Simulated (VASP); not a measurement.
A run of VASP 6.6.1:

The input INCAR:

```
ALGO = Normal
EDIFF = 1E-6
ENCUT = 600
GGA = PE
GGA_COMPAT = F
ISIF = 2
ISMEAR = 0
ISPIN = 2
LASPH = T
LCHARG = T
LELF = T
LMAXMIX = 4
LORBIT = 11
LREAL = F
LVHAR = T
LWAVE = F
MAGMOM = 1 0 0 0
NBANDS = 27
NELM = 200
PREC = Accurate
SIGMA = 0.15
```

KPOINTS

```
k-points
0
Gamma
  4 4 3
```

POSCAR

```
IrBr2F
1.0
    3.8904211207      0.0000000000      0.0000000000
    0.0000000000      3.8904211207      0.0000000000
    0.0000000000      0.0000000000      4.9073736136
Ir Br F
1 2 1
Direct
    0.0000000000      0.0000000000      0.5000000000
    0.0000000000      0.0000000000      0.0000000000
    0.5000000000      0.5000000000      0.5000000000
    0.5000000000      0.5000000000      0.0000000000
```

Potentials or basis: VASP PAW PBE potentials, release 64 (Ir, Br, F).

Command:

```console
$ cat potpaw_PBE.64/Ir/POTCAR potpaw_PBE.64/Br/POTCAR potpaw_PBE.64/F/POTCAR > POTCAR
$ mpirun -np 1 vasp_std > vasp.out
```

Hardware: 1 thread of Intel Xeon 8481C, on a shared host.

Estimate the wall time of this run.

Run time: 92 s on 1 thread of Intel Xeon 8481C, with other jobs on the host, peak memory 0.25 GiB. Counts: scf iterations 25, k points 12.
